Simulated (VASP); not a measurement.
# Ga16SiAs16 (a cell with a defect) in VASP: further runs, part 2 of 2

VASP 6.6.1. The steps go on from the part before.

## Step 4: Single point, PBE

INCAR

```
SYSTEM = Ga16SiAs16
PREC = Accurate
ENCUT = 400
EDIFF = 1E-6
ISMEAR = -1
SIGMA = 0.01
LREAL = Auto
LASPH = .True.
NELM = 120
ALGO = Normal
ISIF = 2
LWAVE = .False.
LCHARG = .False.
GGA = PE
NBANDS = 168
NELECT = 289.0
GGA_COMPAT = .False.
```

KPOINTS

```
Automatic mesh
0
Gamma
  1 1 1
  0.25 0.25 0.25
```

POSCAR

```
Ga16SiAs16
1.0
   -5.6649742000      5.6649742000     -5.6649742000
    5.6649742000      5.6649742000      5.6649742000
    5.6649742000     -5.6649742000     -5.6649742000
Ga As Si
16 16 1
Direct
   -0.0005908518      0.0006844628      0.0002658025
   -0.0012045660      0.2491756760      0.7522884094
   -0.0009127832      0.5017662301      0.5001767863
   -0.0005890340      0.7493243537      0.2512103932
    0.2476833402     -0.0014466171      0.7488418826
    0.2512736478      0.2491800508      0.5000484095
    0.2474792716      0.4977517429      0.2490455367
    0.2299911636      0.7491538275     -0.0003847227
    0.4989706573      0.0002105451      0.5003527191
    0.4991341485      0.2499202770      0.2513030736
    0.4986022657      0.4806828977     -0.0003902186
    0.4987642636      0.7490854529      0.7315404562
    0.7701607589      0.0205078926      0.2710732655
    0.7499765384      0.2497913011      0.0002423919
    0.7477950678      0.4976397365      0.7484550116
    0.7503137772      0.7494160947      0.5005909115
   -0.0004464105     -0.0001006142      0.7505998411
    0.0129344922      0.2634395581      0.5139987394
   -0.0004070693      0.5000645618      0.2505798281
   -0.0124592091      0.7500290990      0.0005379353
    0.2495749656     -0.0000722439      0.5007953186
    0.2496162485      0.2500470572      0.2506057151
    0.2514002408      0.5019446036      0.0008979066
    0.2514108797      0.7502650885      0.7525233112
    0.4997351198     -0.0016659335      0.2490242669
    0.4994925655      0.2382519270      0.0007402589
    0.4997343880      0.5018349329      0.7525191161
    0.4995113860      0.7498298852      0.4889307617
    0.7479154391     -0.0016110961      0.0007899969
    0.7494780005      0.2500456906      0.7507620118
    0.7494156000      0.4999600211      0.5006819617
    0.7478023188      0.7501314848      0.2489579189
    0.5012976302      0.7520668415      0.0028137449
```

Started as:

```sh
$ cat potpaw_PBE.64/Ga_d/POTCAR potpaw_PBE.64/As/POTCAR potpaw_PBE.64/Si/POTCAR > POTCAR
$ mpirun -np 1 vasp_std > vasp.out
```

Wall time 8.8 min (1 thread of Intel Xeon 8259CL, shared host); peak memory 0.58 GiB.

The run converged. Its results:

| Quantity | Value |
| --- | --- |
| Free energy | -144.6032 eV |
| Largest force | 0.038 eV/Å |

Forces in eV/Å, atoms in the order of the input:
```
Ga  -0.018  0.013 -0.001
Ga  -0.026  0.004  0.015
Ga  -0.025 -0.028  0.007
Ga  -0.004  0.003 -0.008
Ga   0.012  0.015  0.017
Ga  -0.008 -0.016  0.024
Ga   0.016 -0.018 -0.013
Ga   0.005  0.003 -0.016
Ga   0.012 -0.007 -0.007
Ga   0.004 -0.002  0.008
Ga   0.009  0.007 -0.013
Ga   0.002  0.007 -0.005
Ga  -0.012 -0.013  0.004
Ga  -0.001  0.012  0.010
Ga  -0.018  0.018 -0.018
Ga  -0.001 -0.015 -0.008
As   0.014 -0.007 -0.010
As   0.021  0.015 -0.021
As   0.003  0.001  0.002
As   0.012 -0.015  0.012
As  -0.002 -0.006 -0.006
As   0.008 -0.002 -0.003
As  -0.001  0.015  0.004
As   0.002  0.011 -0.006
As  -0.012  0.001  0.008
As  -0.010 -0.009 -0.007
As   0.007  0.005  0.000
As  -0.012  0.015  0.014
As   0.002 -0.005  0.004
As   0.012 -0.014  0.007
As   0.012  0.004  0.004
As  -0.007  0.006  0.010
Si   0.004  0.003 -0.009
```

Levels at points of the mesh, in eV from the Fermi level:
```
           k point  band 143  band 144  band 145  band 146  band 147  band 148
(0.25, 0.25, 0.25)     -0.03     -0.01     -0.01      1.67      1.67      1.67
```

Caveat: the k points lie up to 0.78 Å⁻¹ apart, too coarse for converged energies and pressures of a metal; the cell carries a net charge on a neutralising background, which shifts energy and pressure; the cell is charged against a uniform background, so pressure and absolute levels hang on convention; an odd number of electrons without spin polarisation forces a metal; a magnetic or distorted state may lie lower.

## Step 5: Single point, PBE

INCAR

```
  ALGO = Normal
  EDIFF = 1E-6
  ENCUT = 400
  GGA = PE
  GGA_COMPAT = F
  ISIF = 2
  ISMEAR = -1
  LASPH = T
  LCHARG = T
  LELF = T
  LREAL = Auto
  LVHAR = T
  LWAVE = F
  NBANDS = 168
  NELECT = 291.0
  NELM = 120
  PREC = Accurate
  SIGMA = 0.01
```

KPOINTS is that of step 4.

POSCAR

```
Ga16SiAs16
1.0
   -5.6649742041      5.6649742041     -5.6649742041
    5.6649742041      5.6649742041      5.6649742041
    5.6649742041     -5.6649742041     -5.6649742041
Ga As Si
16 16 1
Direct
   -0.0013464005     -0.0001735467     -0.0025030033
    0.0020215527      0.2494850610      0.7506305540
    0.0021687878      0.5012481842      0.4990124761
   -0.0015303100      0.7480290818      0.2492500311
    0.2485846123     -0.0012316790      0.7500792033
    0.2491016259      0.2429748433      0.4924681974
    0.2485185665      0.5006511987      0.2481275515
    0.2394028623      0.7574566493      0.0069101026
    0.5003396137      0.0064939816      0.5069018444
    0.5003131392      0.2574729566      0.2558687757
    0.5006774250      0.4828074912     -0.0072416849
    0.5007298472      0.7432398218      0.7320904828
    0.7600710223      0.0167250883      0.2662675946
    0.7521353893      0.2505285943      0.0018104153
    0.7510300629      0.4933748932      0.7428519462
    0.7521724333      0.7522912138      0.5001131644
    0.0003786822      0.0000914151      0.7496269058
    0.0110449004      0.2591793169      0.5086430837
    0.0003454899      0.5002158969      0.2495349472
   -0.0117120052      0.7481998595     -0.0023366134
    0.2460163555     -0.0040910332      0.4996386669
    0.2460988384      0.2502933951      0.2454335396
    0.2530550642      0.5028645351     -0.0006630198
    0.2531665292      0.7499792278      0.7524508717
    0.5002002465      0.0088119645      0.2582507725
    0.5003183514      0.2404156801      0.0013008629
    0.5003471735      0.4915207041      0.7409655625
    0.5003254072      0.7518748552      0.4897421851
    0.7474739197     -0.0027110391     -0.0005600481
    0.7547182446      0.2500114946      0.7539351007
    0.7547633778      0.5044136630      0.4994885497
    0.7473786542      0.7500191941      0.2467810827
    0.4982116979      0.7490919276     -0.0017216592
```

Started as:

```sh
$ cat potpaw_PBE.64/Ga_d/POTCAR potpaw_PBE.64/As/POTCAR potpaw_PBE.64/Si/POTCAR > POTCAR
$ mpirun -np 1 vasp_std > vasp.out
```

It took 7.8 min on 1 thread of Intel Xeon 8259CL, shared host; peak memory 0.58 GiB.

Results (log left out):

* Free energy: -135.9315 eV
* Largest force: 0.014 eV/Å

Forces on the atoms (eV/Å):
```
Ga  -0.001  0.001  0.004
Ga   0.000  0.002 -0.001
Ga  -0.001 -0.003  0.000
Ga  -0.002 -0.005 -0.003
Ga   0.004 -0.001  0.001
Ga  -0.005  0.002 -0.001
Ga   0.004 -0.004 -0.004
Ga   0.001 -0.001 -0.006
Ga   0.004 -0.002  0.000
Ga   0.002 -0.001 -0.003
Ga   0.002  0.002  0.006
Ga   0.002 -0.007 -0.002
Ga  -0.004 -0.005  0.009
Ga   0.004 -0.001 -0.002
Ga   0.002 -0.002 -0.001
Ga  -0.001  0.003  0.004
As  -0.009  0.011 -0.002
As  -0.005  0.002 -0.001
As  -0.008  0.011  0.002
As  -0.004 -0.004 -0.002
As  -0.003  0.000 -0.001
As   0.001 -0.004  0.003
As   0.000  0.004  0.003
As  -0.004  0.003 -0.001
As  -0.009  0.000 -0.001
As   0.002  0.000  0.000
As   0.008 -0.001  0.000
As   0.004  0.002  0.004
As   0.006 -0.005 -0.001
As   0.001  0.002  0.003
As   0.000  0.004 -0.001
As   0.004 -0.004 -0.002
Si   0.003  0.001 -0.004
```

Levels at points of the mesh, in eV from the Fermi level:
```tsv
k point	band 144	band 145	band 146	band 147	band 148	band 149
(0.25, 0.25, 0.25)	-1.57	-1.56	0.00	0.13	0.13	0.38
```

Caveat: the k points lie up to 0.78 Å⁻¹ apart, too coarse for converged energies and pressures of a metal; the cell carries a net charge on a neutralising background, which shifts energy and pressure; the cell is charged against a uniform background, so pressure and absolute levels hang on convention; an odd number of electrons without spin polarisation forces a metal; a magnetic or distorted state may lie lower.
